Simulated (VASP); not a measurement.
Runs of VASP 6.6.1 on I. The structure is that of space group Im-3m (No. 229), or close to it. The cells are those of the table. 

```tsv
task	level	potentials or basis	spin	cell	cutoff (eV)	gap on the mesh (eV)	pressure (GPa)
single point	PBE	VASP PAW PBE potentials, release 64 (I)	off	a = 3.598 Å, angles 109.5°, 1 atom	520	none	0.0
single point	PBE	VASP PAW PBE potentials, release 64 (I)	non-collinear, zero start, SOC	a = 3.598 Å, angles 109.5°, 1 atom	520	-	(a)
relaxation of cell and atoms	PBE	VASP PAW PBE potentials, release 64 (I)	off	relaxed from a = 2.753 Å, angles 109.5°, 1 atom	600	none	0.0
electric field gradients	r2SCAN	VASP PAW PBE potentials, release 64 (I)	off	a = 3.598 Å, angles 109.5°, 1 atom	520	none	0.0
single point	LDA	VASP PAW LDA potentials, release 64 (I)	off	a = 3.598 Å, angles 109.5°, 1 atom	520	none	-3.4
```

Alike in all rows: k mesh 14 × 14 × 14; smearing fermi-dirac 0.03 eV.

Q: Fill in the values left out.

A: (a) 0.7.

Caveats: spin-orbit coupling is left out, which moves the levels of the heavy elements (at least some runs); an odd number of electrons without spin polarisation forces a metal (at least some runs); a magnetic or distorted state may lie lower (at least some runs); the PAW data sets were made with another functional, which shifts forces and pressure a little (at least some runs); the cell stands under tension (at least some runs).

A k mesh can miss the band edges, and rows without SOC leave out spin-orbit coupling on I.

A gap of «none» marks levels without a gap at the run's occupations.

Cost: 5 timed runs behind this needed 40 s to 4.2 min of wall time each (median 2.1 min), on one MPI rank of Intel Xeon 8259CL. Of these: LDA single point, 40 s; PBE single point, 41 s; PBE cell relaxation, 2.1 min; PBE single point with spin-orbit coupling, 3.7 min. Launch command of the longest: `mpirun -np 1 vasp_std > vasp.out`. The times give a sense of scale, and aren't a controlled comparison. The hosts were shared, so the times are rough.
